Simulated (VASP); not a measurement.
# GaP (F-43m) in VASP: single point with PBE

Aim: the single point of GaP with PBE.

Program: VASP 6.6.1. These are calculated values, not measurements. Logs are shortened: lines on timing, memory, paths and dates and some standing lists are left out, and cuts for length are marked.

**1. The cell of the first run**

Symmetry: F-43m, No. 216, cubic system. The conventional cell has a = 5.506 Å, b = 5.506 Å, c = 5.506 Å, α = 90.00°, β = 90.00°, γ = 90.00°. Ga (site symmetry -43m) has 4 P at 2.38 Å within 3.1 Å. Within 3.1 Å of P (site symmetry -43m) lie 4 Ga at 2.38 Å.

**2. Single point, PBE**

INCAR reads:

```
SYSTEM = GaP
ALGO = Normal
EDIFF = 1E-6
ENCUT = 500
GGA = PE
GGA_COMPAT = .False.
ISIF = 2
ISMEAR = 0
LASPH = .True.
LCHARG = .False.
LREAL = .False.
LWAVE = .False.
NBANDS = 16
NELM = 120
PREC = Accurate
SIGMA = 0.01
```

KPOINTS reads:

```
k-points
0
Gamma
  8 8 8
  0 0 0
```

POSCAR reads:

```
GaP
1.0
    0.0000000000      2.7530369363      2.7530369363
    2.7530369363      0.0000000000      2.7530369363
    2.7530369363      2.7530369363      0.0000000000
Ga P
1 1
Direct
    0.0000000000      0.0000000000      0.0000000000
    0.2500000000      0.2500000000      0.2500000000
```

Potentials or basis: VASP PAW PBE potentials, release 64 (Ga_d, P).

On the command line:

```console
$ cat potpaw_PBE.64/Ga_d/POTCAR potpaw_PBE.64/P/POTCAR > POTCAR
$ mpirun -np 1 vasp_std > vasp.out
```

OUTCAR:

```text
SYSTEM = GaP
   EDIFF = 1E-6
   ENCUT = 500
   GGA = PE
   ISIF = 2
   ISMEAR = 0
   LASPH = .True.
   LREAL = .False.
   NELM = 120
   PREC = Accurate

 ion  position               nearest neighbor table
   1  0.000  0.000  0.000-   2 2.38   2 2.38   2 2.38   2 2.38
   2  0.250  0.250  0.250-   1 2.38   1 2.38   1 2.38   1 2.38

  LATTYP: Found a face centered cubic cell.
 ALAT       =     5.5060738726

  Lattice vectors:

 A1 = (   0.0000000000,   2.7530369363,   2.7530369363)
 A2 = (   2.7530369363,   0.0000000000,   2.7530369363)
 A3 = (   2.7530369363,   2.7530369363,   0.0000000000)

Analysis of symmetry for initial positions (statically):
=====================================================================
 Subroutine PRICEL returns:
 Original cell was already a primitive cell.

 Routine SETGRP: Setting up the symmetry group for a
 face centered cubic supercell.

 Subroutine GETGRP returns: Found 24 space group operations
 (whereof 24 operations were pure point group operations)
 out of a pool of 48 trial point group operations.

The static configuration has the point symmetry T_d .

Analysis of symmetry for dynamics (positions and initial velocities):
=====================================================================
 Subroutine PRICEL returns:
 Original cell was already a primitive cell.

 Routine SETGRP: Setting up the symmetry group for a
 face centered cubic supercell.

 Subroutine GETGRP returns: Found 24 space group operations
 (whereof 24 operations were pure point group operations)
 out of a pool of 48 trial point group operations.

The dynamic configuration has the point symmetry T_d .

 Subroutine INISYM returns: Found 24 space group operations
 (whereof 24 operations are pure point group operations),
 and found     1 'primitive' translations

----------------------------------------------------------------------------------------

                                     Primitive cell

  volume of cell :      41.7317

  direct lattice vectors                    reciprocal lattice vectors
     0.000000000  2.753036936  2.753036936    -0.181617614  0.181617614  0.181617614
     2.753036936  0.000000000  2.753036936     0.181617614 -0.181617614  0.181617614
     2.753036936  2.753036936  0.000000000     0.181617614  0.181617614 -0.181617614

  length of vectors
     3.893382173  3.893382173  3.893382173     0.314570935  0.314570935  0.314570935

  position of ions in fractional coordinates (direct lattice)
     0.000000000  0.000000000  0.000000000
     0.250000000  0.250000000  0.250000000

  ion indices of the primitive-cell ions
   primitive index   ion index
                 1           1
                 2           2

----------------------------------------------------------------------------------------

 KPOINTS: k-points

Automatic generation of k-mesh.
 Grid dimensions read from file:
 generate k-points for:    8    8    8

 Generating k-lattice:

  Cartesian coordinates                     Fractional coordinates (reciprocal lattice)
    -0.022702202  0.022702202  0.022702202     0.125000000  0.000000000  0.000000000
     0.022702202 -0.022702202  0.022702202     0.000000000  0.125000000  0.000000000
     0.022702202  0.022702202 -0.022702202     0.000000000  0.000000000  0.125000000

  Length of vectors
     0.039321367  0.039321367  0.039321367

  Shift w.r.t. Gamma in fractional coordinates (k-lattice)
     0.000000000  0.000000000  0.000000000

 Subroutine IBZKPT returns following result:
 ===========================================

 Found     29 irreducible k-points:

 Following reciprocal coordinates:
            Coordinates               Weight
  0.000000  0.000000  0.000000      1.000000
  0.125000  0.000000  0.000000      8.000000
  0.250000  0.000000  0.000000      8.000000
  0.375000  0.000000  0.000000      8.000000
  0.500000  0.000000  0.000000      4.000000
  0.125000  0.125000  0.000000      6.000000
[... 16 lines left out ...]
  0.500000  0.250000  0.125000     48.000000
 -0.375000  0.250000  0.125000     24.000000
 [... further k-points ...]
   k-points           NKPTS =     29   k-points in BZ     NKDIM =     29   number of bands    NBANDS=     16
   number of dos      NEDOS =    301   number of ions     NIONS =      2
   total plane-waves  NPLWV =  21952
   dimension x,y,z NGX =    28 NGY =   28 NGZ =   28
   dimension x,y,z NGXF=    56 NGYF=   56 NGZF=   56
   ions per type =               1   1
   NGX,Y,Z   is equivalent  to a cutoff of  11.96, 11.96, 11.96 a.u.
   NGXF,Y,Z  is equivalent  to a cutoff of  23.91, 23.91, 23.91 a.u.
 SYSTEM =  GaP
   PREC   = accura    normal or accurate (medium, high low for compatibility)
   ISTART =      0    job   : 0-new  1-cont  2-samecut
   ICHARG =      2    charge: 1-file 2-atom 10-const
   ISPIN  =      1    spin polarized calculation?
   LNONCOLLINEAR =      F non collinear calculations
   LSORBIT =      F    spin-orbit coupling
   LASPH  =      T    aspherical Exc in radial PAW
   ENCUT  =  500.0 eV  36.75 Ry    6.06 a.u.   7.10  7.10  7.10*2*pi/ulx,y,z
   NELM   =    120;   NELMIN=  2; NELMDL= -5     # of ELM steps
   EDIFF  = 0.1E-05   stopping-criterion for ELM
   LREAL  =      F    real-space projection
   EDIFFG = 0.1E-04   stopping-criterion for IOM
   NSW    =      0    number of steps for IOM
   IBRION =     -1    ionic relax: 0-MD 1-quasi-New 2-CG
   NFREE  =      0    steps in history (QN), initial steepest desc. (CG)
   ISIF   =      2    stress and relaxation
   ISYM   =      2    0-nonsym 1-usesym 2-fastsym
   POTIM  = 0.5000    time-step for ionic-motion
   TEBEG  =    0.0;   TEEND  =   0.0 temperature during run
   PSTRESS=    0.0 pullay stress
   NELECT =      18.0000    total number of electrons
   NUPDOWN=      -1.0000    fix difference up-down
   EMIN   =  10.00;   EMAX   =-10.00  energy-range for DOS
   EFERMI =   0.00;   METHOD = LEGACY
   ISMEAR =     0;   SIGMA  =   0.01  broadening in eV -4-tet -1-fermi 0-gaus
   EFERMI_NEDOS =   21; number of points for ismear=-14 and -15
   IALGO  =     38    algorithm
   IMIX   =      4    mixing-type and parameters
     AMIX     =   0.40;   BMIX     =  1.00
     AMIX_MAG =   1.60;   BMIX_MAG =  1.00
  volume/ion in A,a.u.               =      20.87       140.81
  Fermi-wavevector in a.u.,A,eV,Ry     =   1.236926  2.337451 20.816714  1.529985
  Thomas-Fermi vector in A             =   2.371514
   LORBIT       =      0    0 simple, 1 ext, 2 COOP (PROOUT), +10 PAW based schemes
   GGA     = PE    functional components
   LHFCALC =     F    Hartree Fock is set to
   AEXX    =    0.0000 exact exchange contribution
   IVDW    =     0    specifies the selected vdW correction
   LEPSILON=     F    determine dielectric tensor
   LRPA    =     F    only Hartree local field effects (RPA)
 non-spin polarized calculation
 Gauss-broadening in eV      SIGMA  =   0.01
  energy-cutoff  :      500.00
  volume of cell :       41.73
 maximum number of plane-waves:      1068
   NGX = 15   NGY = 15   NGZ = 15

 number of electron      18.0000009 magnetization

 Free energy of the ion-electron system (eV)
  ---------------------------------------------------
  ext. energy  EPLUGINS =         0.00000000
  ---------------------------------------------------
  free energy    TOTEN  =        -9.12545941 eV

  energy without entropy =       -9.12545941  energy(sigma->0) =       -9.12545941

 E-fermi :   4.4124     XC(G=0):  -9.6950

 val. band max:        4.3466331462   @ k =   0.0000   0.0000   0.0000
 cond. band min:       5.9221890793   @ k =   0.0000   0.0000   0.0000
 fundamental gap:      1.5755559332
 Fermi energy:         4.4124447017

 k-point     1 :       0.0000    0.0000    0.0000
  band No.  band energies     occupation
      1     -10.1563      2.00000
      2     -10.1563      2.00000
      3     -10.1563      2.00000
      4     -10.0656      2.00000
      5     -10.0656      2.00000
      6      -7.9204      2.00000
[... 8 lines left out ...]
     15      14.0915      0.00000
     16      14.0915      0.00000

 k-point     2 :       0.1250    0.0000    0.0000
  band No.  band energies     occupation
      1     -10.1681      2.00000
      2     -10.1521      2.00000
      3     -10.1521      2.00000
      4     -10.0656      2.00000
      5     -10.0656      2.00000
      6      -7.7261      2.00000
[... 8 lines left out ...]
     15      13.4859      0.00000
     16      13.9044      0.00000

 k-point     3 :       0.2500    0.0000    0.0000
  band No.  band energies     occupation
      1     -10.1944      2.00000
      2     -10.1430      2.00000
      3     -10.1430      2.00000
      4     -10.0644      2.00000
      5     -10.0644      2.00000
      6      -7.1759      2.00000
[... 8 lines left out ...]
     15      13.3018      0.00000
     16      14.1918      0.00000

 k-point     4 :       0.3750    0.0000    0.0000
  band No.  band energies     occupation
      1     -10.2186      2.00000
      2     -10.1360      2.00000
      3     -10.1360      2.00000
      4     -10.0611      2.00000
      5     -10.0611      2.00000
      6      -6.4132      2.00000
[... 8 lines left out ...]
     15      14.4570      0.00000
     16      14.4570      0.00000
[... 324 lines left out ...]
 k-point    22 :       0.3750    0.2500    0.1250
  band No.  band energies     occupation
      1     -10.2157      2.00000
      2     -10.1322      2.00000
      3     -10.1286      2.00000
      4     -10.0750      2.00000
      5     -10.0574      2.00000
      6      -6.7073      2.00000
[... 8 lines left out ...]
     15      15.3481      0.00000
     16      16.5741      0.00000

 k-point    23 :       0.5000    0.2500    0.1250
  band No.  band energies     occupation
      1     -10.2296      2.00000
      2     -10.1288      2.00000
      3     -10.1204      2.00000
      4     -10.0731      2.00000
      5     -10.0575      2.00000
      6      -5.9902      2.00000
[... 8 lines left out ...]
     15      15.7252      0.00000
     16      17.0430      0.00000

 k-point    24 :      -0.3750    0.2500    0.1250
  band No.  band energies     occupation
      1     -10.2347      2.00000
      2     -10.1283      2.00000
      3     -10.1174      2.00000
      4     -10.0700      2.00000
      5     -10.0589      2.00000
      6      -5.5642      2.00000
[... 8 lines left out ...]
     15      16.2396      0.00000
     16      16.6805      0.00000

 [... further k-points ...]
[... 5 lines left out ...]
  --------------------------------------------------------------------------------------
  -------------------------------------------------------------------------------------
  Total       -0.0202253     -0.0202253     -0.0202253     -0.0000000      0.0000000      0.0000000
  in kB       -0.7764961     -0.7764961     -0.7764961     -0.0000000      0.0000000      0.0000000
  external PRESSURE =      -0.7764961 kB  Pullay stress =       0.0000000 kB

 VOLUME and BASIS-vectors are now :
 -----------------------------------------------------------------------------
  energy-cutoff  :      500.00
  volume of cell :       41.73
      direct lattice vectors                 reciprocal lattice vectors
     0.000000000  2.753036936  2.753036936    -0.181617614  0.181617614  0.181617614
     2.753036936  0.000000000  2.753036936     0.181617614 -0.181617614  0.181617614
     2.753036936  2.753036936  0.000000000     0.181617614  0.181617614 -0.181617614

 POSITION                                       TOTAL-FORCE (eV/Angst)
 -----------------------------------------------------------------------------------
      0.00000      0.00000      0.00000         0.000000     -0.000000     -0.000000
      1.37652      1.37652      1.37652        -0.000000      0.000000      0.000000
 -----------------------------------------------------------------------------------
    total drift:                                0.000001      0.000001      0.000001

  FREE ENERGIE OF THE ION-ELECTRON SYSTEM (eV)
  ---------------------------------------------------
  free  energy   TOTEN  =        -9.1254594104 eV

  energy  without entropy=       -9.1254594104  energy(sigma->0) =       -9.12545941
```

Run time: 15 s. Hardware: 1 thread of Intel Xeon 8481C, shared host; peak memory 0.16 GiB.

What came out:

| Item | Value |
| --- | --- |
| Free energy | -9.1255 eV |
| Pressure | -0.1 GPa |
| Band gap on the k mesh | 1.58 eV |

A k mesh can miss the band edges.
